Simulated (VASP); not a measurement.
Here is a VASP 6.6.1 calculation.

File INCAR:

```
PREC     = Accurate       # precision mode
ENCUT    = 400            # plane-wave cutoff, eV
EDIFF    = 1E-6           # SCF threshold, eV
ISMEAR   = 0              # smearing method
SIGMA    = 0.1            # smearing width, eV
LREAL    = False          # projectors in reciprocal space
LASPH    = True           # aspherical terms in the spheres
NELM     = 120            # most SCF steps
ALGO     = Normal         # electronic algorithm
ISIF     = 2              # what is computed and relaxed
LWAVE    = False          # write WAVECAR
LCHARG   = True           # write CHGCAR
LDIPOL   = True         
IDIPOL   = 3            
DIPOL    = 0.5 0.5 0.364
GGA      = PE             # functional
LELF     = True           # ELF
LVHAR    = True         
LVACPOTAV= True         
NBANDS   = 14             # bands
GGA_COMPAT= False        
NELMDL   = -8
```

The input KPOINTS:

```
Automatic mesh
0
Gamma
  9 9 1
```

The input POSCAR:

```
Al3Si
1.0
    2.8567582919      0.0000000000      0.0000000000
    0.0000000000      2.8567582919      0.0000000000
    0.0000000000      0.0000000000     19.6746954090
Al Si
3 1
Direct
    0.5000000000      0.5000000000      0.2033068323
    0.0000000000      0.0000000000      0.3092728581
    0.5000000000      0.5000000000      0.4154928571
    0.6666666667      0.8333333333      0.5293178328
```

Potentials or basis: VASP PAW PBE potentials, release 64 (Al, Si).

The run is started by

```bash
$ cat potpaw_PBE.64/Al/POTCAR potpaw_PBE.64/Si/POTCAR > POTCAR
$ mpirun -np 1 vasp_std > vasp.out
```

Question: Predict the band gap on the k mesh.

Answer: Zero (an odd number of electrons rules out a gap without spin polarisation).

Question: Predict the largest force.

Answer: 0.378 eV/Å.

Forces on the atoms (eV/Å):
```
Al  -0.007 -0.005  0.060
Al   0.060  0.078  0.155
Al  -0.115 -0.305 -0.192
Si   0.061  0.232 -0.023
```

Time and hardware: the PBE single point behind this (4 atoms in its input) took 2.2 min of wall time on one MPI rank of Intel Xeon 8481C. The host was shared, so the time is rough.
